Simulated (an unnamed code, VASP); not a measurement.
## Hf in VASP and in the unnamed code

```xyz
2
Lattice="0.0000 3.3189 3.3189 3.3189 0.0000 3.3189 3.3189 3.3189 0.0000" Properties=species:S:1:pos:R:3 pbc="T T T"
Hf    0.8297    0.8297    0.8297
Hf    5.8081    5.8081    5.8081
```

Alike in both runs: task single point; functional r2SCAN; k mesh 10 × 10 × 10; occupations fermi-dirac, width 0.1 eV; no spin polarisation.

|  | VASP | unnamed code |
| --- | --- | --- |
| version | VASP 6.6.1 | unnamed code |
| potentials or method | VASP PAW PBE potentials, release 64 (Hf_pv) | plane waves (500 eV) with PAW, scalar-relativistic |
| plane-wave cutoff (eV) | 520 | 500 |
| valence electrons in the cell | 20 | 52 |

```csv
,VASP,unnamed code,unnamed code less VASP
pressure (GPa),-2.0,-1.8,+0.14
```

VASP's potentials were made for PBE, not for r2SCAN. VASP's potentials hold 20 valence electrons a cell and the unnamed code's 52, so a difference there can come from the potentials and not from the codes.

Spin-orbit coupling is off throughout.

How long it took:

|  | VASP | unnamed code |
| --- | --- | --- |
| wall time | not given | 19 s |
| run on | 1 core | 1 thread |
| processor | Intel Xeon 6975P-C (Granite Rapids) | Intel Xeon Platinum 8259CL (Skylake/Cascade Lake) |
| launch command | `mpirun -np 1 vasp_std > vasp.out` | `dft run input.yaml --threads 1 --pin off --max-ram 3584MiB --backend cpu --events-out ev --progress --plain --runs-dir out` |

Each run was timed once on a host shared with other jobs, which can slow it. A run may also have computed things that aren't shown. The unnamed code was a development build.
